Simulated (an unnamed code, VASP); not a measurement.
# Two plane-wave programs on NiI3

```
CELL_PARAMETERS angstrom
5.55900 0.00000 0.00000
0.00000 5.55900 0.00000
0.00000 0.00000 5.55900
ATOMIC_POSITIONS crystal
Ni 0.00000 0.00000 0.00000
I 0.50000 0.00000 0.00000
I 0.00000 0.00000 0.50000
I 0.00000 0.50000 0.00000
```

Alike in both runs: task single point; functional PBE; k mesh 4 × 4 × 4; occupations gaussian, width 0.05 eV; collinear spin; Hubbard terms Ni d U = 6.2 eV.

```csv
,VASP,unnamed code
version,VASP 6.6.1,unnamed code
potentials or method,"VASP PAW PBE potentials, release 64 (Ni, I)","scalar-relativistic, plane waves, PAW"
plane-wave cutoff (eV),520,420
valence electrons in the cell,31,69
```

```csv
,VASP,unnamed code,unnamed code less VASP
gap on the k mesh at the Fermi level (eV),none,none,-
pressure (GPa),-0.1,-0.1,+0.04
net moment per atom (μB),0.35,0.37,+0.018
size of the moment on the site where the two differ most (μB),1.70,1.65,-0.053
```

Site moments also hang on the region over which each program counts them. The programs project onto different local orbitals, so the same U acts differently, and such runs can settle in different states. A gap of «none» marks a metal or a gap that the smearing closes. VASP's potentials hold 31 valence electrons a cell and the unnamed code's 69, so a difference there can come from the potentials and not from the codes. The unnamed code's warnings: filled band counts differ across k points.

Spin-orbit coupling is off throughout.

Run times:

- unnamed code: 27 s of wall time on 2 threads of an Arm Neoverse V2, started by `dft run input.yaml --threads 2 --pin off --max-ram 2662MiB --backend cpu --events-out ev --progress --plain --runs-dir out`.

Each time is that of a single run on a host shared with other jobs, which can slow it. A run may also have computed things that aren't shown. The unnamed code was a development build. These times show the scale of the cost.
